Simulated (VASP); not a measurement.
# GaGe (F-43m) in VASP: settings compared, part 3 of 3

VASP 6.6.1. Earlier steps stand in the parts before.

## Step 6: Single point, PBE, non-collinear spin, zero start, spin-orbit coupling

File INCAR:

```
SYSTEM = GaGe
PREC = Accurate ; ENCUT = 500
EDIFF = 1E-6 ; ISMEAR = 0
SIGMA = 0.1 ; LREAL = .False.
LASPH = .True. ; NELM = 200
ALGO = Normal ; ISIF = 2
LWAVE = .False. ; LCHARG = .True.
MAGMOM = 0 0 0 0 0 0 ; LORBIT = 11
LSORBIT = .True. ; GGA_COMPAT = .False.
LORBMOM = .True. ; GGA = PE
LVHAR = .True. ; NBANDS = 39
```

File KPOINTS:

```
regular mesh
0
Gamma
  4 4 4
  0 0 0
```

File POSCAR:

```
GaGe
1.0
    0.0000000000      2.8978440000      2.8978440000
    2.8978440000      0.0000000000      2.8978440000
    2.8978440000      2.8978440000      0.0000000000
Ga Ge
1 1
Direct
    0.7500000000      0.7500000000      0.7500000000
    0.0000000000      0.0000000000      0.0000000000
```

Potentials or basis: VASP PAW PBE potentials, release 64 (Ga_d, Ge_d).

The run is started by

```
$ cat potpaw_PBE.64/Ga_d/POTCAR potpaw_PBE.64/Ge_d/POTCAR > POTCAR
$ mpirun -np 1 vasp_ncl > vasp.out
```

OUTCAR:

```text
SYSTEM = GaGe
   PREC = Accurate
   ENCUT = 500
   EDIFF = 1E-6
   ISMEAR = 0
   LREAL = .False.
   LASPH = .True.
   NELM = 200
   ISIF = 2
   LORBIT = 11
   LSORBIT = .True.
   GGA = PE

 ion  position               nearest neighbor table
   1  0.750  0.750  0.750-   2 2.51   2 2.51   2 2.51   2 2.51
   2  0.000  0.000  0.000-   1 2.51   1 2.51   1 2.51   1 2.51

  LATTYP: Found a face centered cubic cell.
 ALAT       =     5.7956880000

  Lattice vectors:

 A1 = (   0.0000000000,   2.8978440000,   2.8978440000)
 A2 = (   2.8978440000,   0.0000000000,   2.8978440000)
 A3 = (   2.8978440000,   2.8978440000,   0.0000000000)

Analysis of symmetry for initial positions (statically):
=====================================================================
 Subroutine PRICEL returns:
 Original cell was already a primitive cell.

 Routine SETGRP: Setting up the symmetry group for a
 face centered cubic supercell.

 Subroutine GETGRP returns: Found 24 space group operations
[... 669 lines left out ...]
     0.0000000     0.0000000     0.0000000     0.0000000     0.0000000     0.0000000     0.0000000
     0.0000000     0.0000000     0.0000000     0.0000000     0.0000000     0.0000000     0.0000000
     0.0000000     0.0000000     0.0000000     0.0000000     0.0000000     0.0000000     0.0000000
     0.0000000     0.0000000     0.0000000     0.0000000     0.0000000     0.0000000     0.0000000
     0.0000000     0.0000000     0.0000000     0.0000000     0.0000000     0.0000000     0.0000000
     0.0000000     0.0000000     0.0000000     0.0000000     0.0000000     0.0000000     0.0000000

 Ion:    2  E_soc:     -0.0202283
 l=   1
     0.0000000    -0.0024245    -0.0024245
    -0.0024245     0.0000000    -0.0024245
    -0.0024245    -0.0024245     0.0000000
 l=   2
     0.0000000    -0.0001895     0.0000000    -0.0001895    -0.0007574
    -0.0001895     0.0000000    -0.0005680    -0.0001895    -0.0001893
     0.0000000    -0.0005680     0.0000000    -0.0005680     0.0000000
    -0.0001895    -0.0001895    -0.0005680     0.0000000    -0.0001893
    -0.0007574    -0.0001893     0.0000000    -0.0001893     0.0000000
 l=   3
     0.0000000     0.0000000     0.0000000     0.0000000     0.0000000     0.0000000     0.0000000
     0.0000000     0.0000000     0.0000000     0.0000000     0.0000000     0.0000000     0.0000000
     0.0000000     0.0000000     0.0000000     0.0000000     0.0000000     0.0000000     0.0000000
     0.0000000     0.0000000     0.0000000     0.0000000     0.0000000     0.0000000     0.0000000
     0.0000000     0.0000000     0.0000000     0.0000000     0.0000000     0.0000000     0.0000000
     0.0000000     0.0000000     0.0000000     0.0000000     0.0000000     0.0000000     0.0000000
     0.0000000     0.0000000     0.0000000     0.0000000     0.0000000     0.0000000     0.0000000

 total charge

# of ion       s       p       d       tot
------------------------------------------
    1        0.933   0.754   9.953  11.640
    2        1.165   1.159   9.994  12.318
--------------------------------------------------
tot          2.098   1.913  19.947  23.958

 magnetization (x)

# of ion       s       p       d       tot
------------------------------------------
    1        0.000   0.000  -0.000   0.000
    2        0.000  -0.000  -0.000  -0.000
--------------------------------------------------
tot          0.000  -0.000  -0.000  -0.000

 magnetization (y)

# of ion       s       p       d       tot
------------------------------------------
    1       -0.000   0.000  -0.000   0.000
    2       -0.000   0.000  -0.000  -0.000
--------------------------------------------------
tot         -0.000   0.000  -0.000   0.000

 magnetization (z)

# of ion       s       p       d       tot
------------------------------------------
    1       -0.000  -0.000  -0.000  -0.000
    2       -0.000  -0.000   0.000  -0.000
--------------------------------------------------
tot         -0.000  -0.000   0.000  -0.000
```

Wall time 29 s (1 thread of Intel Xeon 8481C, shared host); peak memory 0.28 GiB.

What came out:

```
Free energy                                           : -7.1129 eV
Pressure                                              : -0.4 GPa
Net moment                                            : 0.00 μB per cell
Valence electrons inside the program's atomic spheres : Ga 11.64; Ge 12.32
```

Moments on the atoms (μB; x, y, z):
```
Ga  0.00 0.00 0.00
Ge  0.00 0.00 0.00
```

Caveat: the k points lie up to 0.47 Å⁻¹ apart.

## Step 7: Single point, r2SCAN+U

This run uses another cell than the first one, of 23.70 Å³/atom.

File POSCAR:

```
GaGe
1.0
    0.0000000000      2.8725084922      2.8725084922
    2.8725084922      0.0000000000      2.8725084922
    2.8725084922      2.8725084922      0.0000000000
Ga Ge
1 1
Direct
    0.7500000000      0.7500000000      0.7500000000
    0.0000000000      0.0000000000      0.0000000000
```

File INCAR.step1:

```
SYSTEM = GaGe
PREC = Accurate ; ENCUT = 550
ISMEAR = 0 ; SIGMA = 0.1
LREAL = .FALSE. ; LASPH = .TRUE.
NELM = 200 ; LDAU = .TRUE.
LDAUTYPE = 2 ; LDAUL = 2 -1
LDAUU = 2.8 0 ; LDAUJ = 0 0
NBANDS = 20 ; GGA = PE
ALGO = Normal ; EDIFF = 1E-5
LWAVE = .TRUE. ; LCHARG = .FALSE.
GGA_COMPAT = .FALSE.
```

File INCAR.step2:

```
SYSTEM = GaGe
PREC = Accurate ; ENCUT = 550
EDIFF = 1E-6 ; ISMEAR = 0
SIGMA = 0.1 ; LREAL = .FALSE.
LASPH = .TRUE. ; NELM = 200
ALGO = Normal ; ISIF = 2
LWAVE = .FALSE. ; LCHARG = .FALSE.
LDAU = .TRUE. ; LDAUTYPE = 2
LDAUL = 2 -1 ; LDAUU = 2.8 0
LDAUJ = 0 0 ; LDAUPRINT = 1
METAGGA = R2SCAN ; LMIXTAU = .TRUE.
NBANDS = 20 ; ISTART = 1
GGA_COMPAT = .FALSE.
```

File KPOINTS:

```
regular mesh
0
G
  2 2 2
  0 0 0
```

Potentials or basis: VASP PAW PBE potentials, release 64 (Ga_d, Ge_d).

The run is started by

```
$ cat potpaw_PBE.64/Ga_d/POTCAR potpaw_PBE.64/Ge_d/POTCAR > POTCAR
$ cp INCAR.step1 INCAR
$ mpirun -np 1 vasp_std > vasp.out
$ cp INCAR.step2 INCAR
$ mpirun -np 1 vasp_std > vasp.out
```

OUTCAR:

```text
SYSTEM = GaGe
   PREC = Accurate
   ENCUT = 550
   EDIFF = 1E-6
   ISMEAR = 0
   LREAL = .FALSE.
   LASPH = .TRUE.
   NELM = 200
   ISIF = 2
   METAGGA = R2SCAN
   ISTART = 1

 ion  position               nearest neighbor table
   1  0.750  0.750  0.750-   2 2.49   2 2.49   2 2.49   2 2.49
   2  0.000  0.000  0.000-   1 2.49   1 2.49   1 2.49   1 2.49

  LATTYP: Found a face centered cubic cell.
 ALAT       =     5.7450169844

  Lattice vectors:

 A1 = (   0.0000000000,   2.8725084922,   2.8725084922)
 A2 = (   2.8725084922,   0.0000000000,   2.8725084922)
 A3 = (   2.8725084922,   2.8725084922,   0.0000000000)

Analysis of symmetry for initial positions (statically):
=====================================================================
 Subroutine PRICEL returns:
 Original cell was already a primitive cell.

 Routine SETGRP: Setting up the symmetry group for a
 face centered cubic supercell.

 Subroutine GETGRP returns: Found 24 space group operations
 (whereof 24 operations were pure point group operations)
 out of a pool of 48 trial point group operations.

The static configuration has the point symmetry T_d .

Analysis of symmetry for dynamics (positions and initial velocities):
=====================================================================
 Subroutine PRICEL returns:
 Original cell was already a primitive cell.

 Routine SETGRP: Setting up the symmetry group for a
[... 151 lines left out ...]
  o =  0.9939  v =  0.0000 -0.0000 -0.0000 -0.0000  1.0000  0.0000  0.0000  0.0000  0.0000  0.0000      0.0000  0.0000  0.0000  0.0000  0.0000  0.0000  0.0000  0.0000  0.0000  0.0000
  o =  0.9939  v =  0.0000  0.0000  0.0000  0.0000  0.0000  0.0000 -0.0000 -0.0000 -0.0000  1.0000      0.0000  0.0000  0.0000  0.0000  0.0000  0.0000  0.0000  0.0000  0.0000  0.0000
  o =  1.0010  v =  1.0000  0.0000  0.0000  0.0000  0.0000  0.0000  0.0000  0.0000  0.0000  0.0000      0.0000  0.0000  0.0000  0.0000  0.0000  0.0000  0.0000  0.0000  0.0000  0.0000
  o =  1.0010  v =  0.0000  0.0000  0.0000  0.0000  0.0000  1.0000  0.0000  0.0000  0.0000  0.0000      0.0000  0.0000  0.0000  0.0000  0.0000  0.0000  0.0000  0.0000  0.0000  0.0000
  o =  1.0010  v =  0.0000  0.0000  0.0000  0.0000  0.0000  0.0000  0.9955  0.0000 -0.0947  0.0000      0.0000  0.0000  0.0000  0.0000  0.0000  0.0000  0.0000  0.0000  0.0000  0.0000
  o =  1.0010  v =  0.0000  0.9955  0.0000 -0.0947  0.0000  0.0000  0.0000  0.0000  0.0000  0.0000      0.0000  0.0000  0.0000  0.0000  0.0000  0.0000  0.0000  0.0000  0.0000  0.0000
  o =  1.0010  v =  0.0000  0.0000  0.0000  0.0000  0.0000  0.0000 -0.0947  0.0000 -0.9955 -0.0000      0.0000  0.0000  0.0000  0.0000  0.0000  0.0000  0.0000  0.0000  0.0000  0.0000
  o =  1.0010  v =  0.0000 -0.0947  0.0000 -0.9955 -0.0000  0.0000  0.0000  0.0000  0.0000  0.0000      0.0000  0.0000  0.0000  0.0000  0.0000  0.0000  0.0000  0.0000  0.0000  0.0000

 number of electron      27.0000007 magnetization

 Free energy of the ion-electron system (eV)
  ---------------------------------------------------
  ext. energy  EPLUGINS =         0.00000000
  ---------------------------------------------------
  free energy    TOTEN  =       -23.09322004 eV

  energy without entropy =      -23.06410795  energy(sigma->0) =      -23.07866399

 E-fermi :   3.6614     XC(G=0): -10.3967

 val. band max:        3.5801030731   @ k =   0.5000   0.0000   0.0000
 cond. band min:       4.9601851691   @ k =   0.0000   0.0000   0.0000
 fundamental gap:      1.3800820960
 Fermi energy:         3.6614449208

 k-point     1 :       0.0000    0.0000    0.0000
  band No.  band energies     occupation
      1     -21.1126      2.00000
      2     -21.1126      2.00000
      3     -21.1126      2.00000
      4     -21.0895      2.00000
      5     -21.0895      2.00000
      6     -13.0373      2.00000
[... 58 lines left out ...]
     19      16.6254      0.00000
     20      17.7466      0.00000

------------------------ aborting loop because EDIFF is reached ----------------------------------------

  FORCE on cell =-STRESS in cart. coord.  units (eV):
  Direction    XX          YY          ZZ          XY          YZ          ZX
  --------------------------------------------------------------------------------------
  -------------------------------------------------------------------------------------
  Total        0.2741885      0.2741885      0.2741885     -0.0000000     -0.0000000      0.0000000
  in kB        9.2671431      9.2671431      9.2671431     -0.0000000     -0.0000000      0.0000000
  external PRESSURE =       9.2671431 kB  Pullay stress =       0.0000000 kB

 VOLUME and BASIS-vectors are now :
 -----------------------------------------------------------------------------
  energy-cutoff  :      550.00
  volume of cell :       47.40
      direct lattice vectors                 reciprocal lattice vectors
     0.000000000  2.872508492  2.872508492    -0.174063889  0.174063889  0.174063889
     2.872508492  0.000000000  2.872508492     0.174063889 -0.174063889  0.174063889
     2.872508492  2.872508492  0.000000000     0.174063889  0.174063889 -0.174063889

 POSITION                                       TOTAL-FORCE (eV/Angst)
 -----------------------------------------------------------------------------------
      4.30876      4.30876      4.30876         0.000000     -0.000000     -0.000000
      0.00000      0.00000      0.00000        -0.000000      0.000000      0.000000
 -----------------------------------------------------------------------------------
    total drift:                               -0.000000     -0.000000     -0.000000

  FREE ENERGIE OF THE ION-ELECTRON SYSTEM (eV)
  ---------------------------------------------------
  free  energy   TOTEN  =       -23.0932200369 eV

  energy  without entropy=      -23.0641079514  energy(sigma->0) =      -23.07866399
```

OUTCAR.step1:

```text
SYSTEM = GaGe
   PREC = Accurate
   ENCUT = 550
   ISMEAR = 0
   LREAL = .FALSE.
   LASPH = .TRUE.
[... 271 lines left out ...]
      4.30876      4.30876      4.30876        -0.000000      0.000000     -0.000000
      0.00000      0.00000      0.00000         0.000000     -0.000000      0.000000
 -----------------------------------------------------------------------------------
    total drift:                                0.000001      0.000001      0.000001

  FREE ENERGIE OF THE ION-ELECTRON SYSTEM (eV)
  ---------------------------------------------------
  free  energy   TOTEN  =        -5.1819541314 eV

  energy  without entropy=       -5.1528420460  energy(sigma->0) =       -5.16739809
```

OSZICAR.step1:

```text
N       E                     dE             d eps       ncg     rms          rms(c)
DAV:   1     0.188440271836E+03    0.18844E+03   -0.14545E+04   128   0.313E+03
DAV:   2     0.243049753607E+02   -0.16414E+03   -0.16082E+03   120   0.670E+02
DAV:   3    -0.429730244532E+01   -0.28602E+02   -0.28403E+02   132   0.149E+02
DAV:   4    -0.523062699152E+01   -0.93332E+00   -0.93012E+00   140   0.295E+01
DAV:   5    -0.524533343508E+01   -0.14706E-01   -0.14705E-01   132   0.426E+00    0.286E+00
DAV:   6    -0.517688799400E+01    0.68445E-01   -0.13004E-01   168   0.446E+00    0.168E+00
DAV:   7    -0.517387739007E+01    0.30106E-02   -0.73906E-02   132   0.235E+00    0.373E-01
DAV:   8    -0.518047133868E+01   -0.65939E-02   -0.14685E-02   120   0.142E+00    0.101E-01
DAV:   9    -0.518181439473E+01   -0.13431E-02   -0.21351E-03   136   0.562E-01    0.340E-02
DAV:  10    -0.518191806471E+01   -0.10367E-03   -0.18798E-04   128   0.152E-01    0.149E-02
DAV:  11    -0.518195351815E+01   -0.35453E-04   -0.60281E-05   112   0.547E-02    0.170E-03
DAV:  12    -0.518195413144E+01   -0.61329E-06   -0.23426E-06    88   0.166E-02
   1 F= -.51819541E+01 E0= -.51673981E+01  d E =-.291121E-01
```

It took 48 s on 1 thread of Intel Xeon 8481C, shared host; peak memory 0.18 GiB.

What came out:

- Free energy: -23.0932 eV
- Pressure: 0.9 GPa
- Band gap on the k mesh: zero (an odd number of electrons rules out a gap without spin polarisation)

Eigenvalues of the final occupation matrices:
```csv
site,spin,trace,eigenvalues
site 1 d,1,4.99,0.99 0.99 1.00 1.00 1.00
site 1 d,2,4.99,0.99 0.99 1.00 1.00 1.00
```

Caveat: the k points lie up to 0.95 Å⁻¹ apart, too coarse for converged energies and pressures of a metal; the PAW data sets were made with another functional, which shifts forces and pressure a little; an odd number of electrons without spin polarisation forces a metal; a magnetic or distorted state may lie lower; U without spin polarisation on a metal has little footing; the U is typed as a test and isn't derived for this compound.

## Step 8: Summary

```csv
level,spin,U,cell,k mesh,cutoff (eV),gap on the mesh (eV),pressure (GPa)
PBE+D4,off,-,"a = 4.098 Å, angles 60.0°, 2 atoms",4 × 4 × 4,500,none,-2.6
RPBE+D4,off,-,"a = 4.098 Å, angles 60.0°, 2 atoms",4 × 4 × 4,500,none,-3.2
PBE,off,-,"a = 4.098 Å, angles 60.0°, 2 atoms",4 × 4 × 4,500,none,-0.4
PBE,"non-collinear, zero start, SOC",-,"a = 4.098 Å, angles 60.0°, 2 atoms",4 × 4 × 4,500,-,-0.4
r2SCAN+U,off,Ga d U = 2.8 eV,"a = 4.062 Å, angles 60.0°, 2 atoms",2 × 2 × 2,550,none,0.9
```

Alike in all rows: task single point; potentials or basis VASP PAW PBE potentials, release 64 (Ga_d, Ge_d); smearing gaussian 0.1 eV.

Caveats: all runs use coarse meshes; an odd number of electrons without spin polarisation forces a metal (at least some runs); a magnetic or distorted state may lie lower (at least some runs); the PAW data sets were made with another functional, which shifts forces and pressure a little (at least some runs); U without spin polarisation on a metal has little footing (at least some runs); the U is typed as a test and isn't derived for this compound (at least some runs).

Absolute energies hang on the potentials; compare differences alone.

The gap in the log of VASP goes by the Fermi energy; the results here count the filled bands.